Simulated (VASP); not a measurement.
**Rb: single point with PBE**

The system is Rb.

```
Rb
1.0
     4.22546   -0.05911    0.23529
    -0.06062    4.74020    0.08875
    -1.59765   -2.15650    7.84466
Rb
2
Direct
  0.38663 0.61468 0.73750
  0.61337 0.38532 0.26250
```

This cell differs from its parent crystal: K replaced by Rb, lengths x 1.050, strained.

```
Program                : VASP 6.6.1
Task                   : single point
Functional             : PBE
Potentials or basis    : VASP PAW PBE potentials, release 64 (Rb_sv)
Cutoff                 : 500 eV
k mesh                 : 10 × 10 × 6
Occupations            : gaussian, width 0.1 eV
Spin                   : no spin polarisation
Dipole correction      : no
Further INCAR settings : ALGO = Normal; EDIFF = 1e-06; NBANDS = 16
```

* Pressure: 0.7 GPa
* Largest force: 0.215 eV/Å
* Band gap on the k mesh: zero (bands 9 and 10 overlap by 2.18 eV)

Forces on the atoms (eV/Å):
```
Rb  -0.065  0.021  0.204
Rb   0.065 -0.021 -0.204
```

Stress tensor (GPa, compression positive):
```
 1.19 -0.05 -0.10
-0.05 -0.03 -0.04
-0.10 -0.04  0.90
```

Levels at points of the mesh, in eV from the Fermi level:
```tsv
k point	band 7	band 8	band 9	band 10	band 11	band 12
(0.00, 0.00, 0.00)	-13.02	-13.00	-2.18	0.09	0.67	2.40
(0.50, 0.00, 0.00)	-13.04	-13.03	0.01	0.39	0.82	2.03
(0.00, 0.50, 0.00)	-13.02	-13.00	-0.40	0.03	0.61	1.27
(0.50, 0.50, 0.00)	-13.11	-13.04	0.74	1.00	1.63	1.79
(0.00, 0.00, 0.50)	-13.03	-13.00	-1.50	-1.38	1.96	2.00
(0.50, 0.00, 0.50)	-13.05	-13.02	0.20	0.59	0.66	1.23
(0.00, 0.50, 0.50)	-13.02	-13.00	-0.30	0.10	0.48	1.01
(0.50, 0.50, 0.50)	-13.10	-13.05	0.76	0.93	1.67	1.86
```

Run time: 16 min on 1 thread of AMD EPYC 7R13, with other jobs on the host, peak memory 0.63 GiB.

Caveat: the cell differs from its parent crystal (K replaced by Rb, lengths x 1.050, strained).
